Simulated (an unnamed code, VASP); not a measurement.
**Si3O2: VASP beside the unnamed code**

```
CELL_PARAMETERS angstrom
4.35364 0.00000 0.00000
0.00000 4.35364 0.00000
0.00000 0.00000 3.60172
ATOMIC_POSITIONS crystal
Si 0.00000 0.00000 0.77843
Si 0.00000 0.00000 0.22157
Si 0.50000 0.50000 0.50000
O 0.00000 0.50000 0.04660
O 0.50000 0.00000 0.95340
```

Alike in both runs: task relaxation of cell and atoms; functional PBE; k mesh 4 × 4 × 6; occupations gaussian, width 0.1 eV; no spin polarisation.

```csv
,VASP,unnamed code
version,VASP 6.6.1,unnamed code
potentials or method,"VASP PAW PBE potentials, release 64 (Si, O_h), cutoff 910 eV","scalar-relativistic, plane waves, PAW"
valence electrons in the cell,24,24
```

|  | VASP | unnamed code | unnamed code less VASP |
| --- | --- | --- | --- |
| gap on the k mesh at the Fermi level, each at its own relaxed structure (eV) | none | none | - |
| relaxed volume (Å³/atom) | 10.53 | 13.96 | +3.436 |
| relaxed length of the cell vector where the two differ most in proportion (Å) | 3.115 | 3.497 | +0.3825 |

A gap of «none» marks a metal or a gap that the smearing closes. One of these differences is far larger than is usual between the two programs; its cause wasn't traced.

The k mesh is coarse, so the values compare programs but aren't converged. Noted on VASP's run: the cutoff is under 1.25 times that of the potentials, so the pressure is a little rough; the volume moved by over 15 %.

Time and hardware:

- unnamed code: 257 s of wall time on 1 thread of an Intel Xeon at 2.5 GHz (Skylake/Cascade Lake), started by `dft run input.yaml --threads 1 --pin off --max-ram 2560MiB --backend cpu --events-out ev --progress --plain --runs-dir out`.

Each run was timed once on a host shared with other jobs, which can slow it. The unnamed code's time covers its whole relaxation, of 24 steps. The unnamed code was a development build.
